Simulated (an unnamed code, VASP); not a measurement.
Two plane-wave programs on Cd2SnO3

```
Cd Sn O
1.0
     2.44900   -5.37201    0.00000
     2.44900    5.37201    0.00000
     0.00000    0.00000    3.65433
Cd Sn O
2 1 3
Cartesian
  2.4490 -1.6041 1.8272
  2.4490 1.6041 1.8272
  0.0000 0.0000 0.0000
  2.4490 3.8072 1.8272
  2.4490 -3.8072 1.8272
  2.4490 0.0000 0.0000
```

Change from the starting cell: species swapped into the Li2CeO3 type (Cmmm, No. 65).

Alike in both runs: functional PBE; k mesh 4 × 4 × 6; occupations gaussian, width 0.1 eV; no spin polarisation.

The unnamed code relaxed the structure, and its values are those at the end. VASP's run is a single point on that final structure, the one shown.

|  | VASP | unnamed code |
| --- | --- | --- |
| version | VASP 6.6.1 | unnamed code |
| potentials or method | VASP PAW PBE potentials, release 64 (Cd, Sn_d, O) | scalar-relativistic, plane waves, PAW |
| plane-wave cutoff (eV) | 520 | 420 |
| valence electrons in the cell | 56 | 72 |

VASP gave:

- gap on the k mesh at the Fermi level (eV): none
- pressure (GPa): 0.6
- rms of the force components (eV/Å): 0.047

Problem. Which values does the unnamed code return?

Solution. gap on the k mesh at the Fermi level (eV): none; pressure (GPa): 0.0; rms of the force components (eV/Å): 0.014.

A gap of «none» marks a metal or a gap that the smearing closes. VASP's potentials hold 56 valence electrons a cell and the unnamed code's 72, so a difference there can come from the potentials and not from the codes.

Cost of the runs:

|  | unnamed code | VASP |
| --- | --- | --- |
| wall time | 20 s | not given |
| run on | 1 thread | 1 core |
| processor | Intel Xeon at 2.7 GHz | virtual AMD Turin |
| launch command | `dft run input.yaml --threads 1 --pin off --max-ram 2560MiB --backend cpu --events-out ev --progress --plain --runs-dir out` | `mpirun -np 1 vasp_std > vasp.out` |

Each time is that of a single run on a shared host, so it is rough. The unnamed code's time covers its whole relaxation, of 3 steps. The unnamed code was a development build. These times show the scale of the cost.
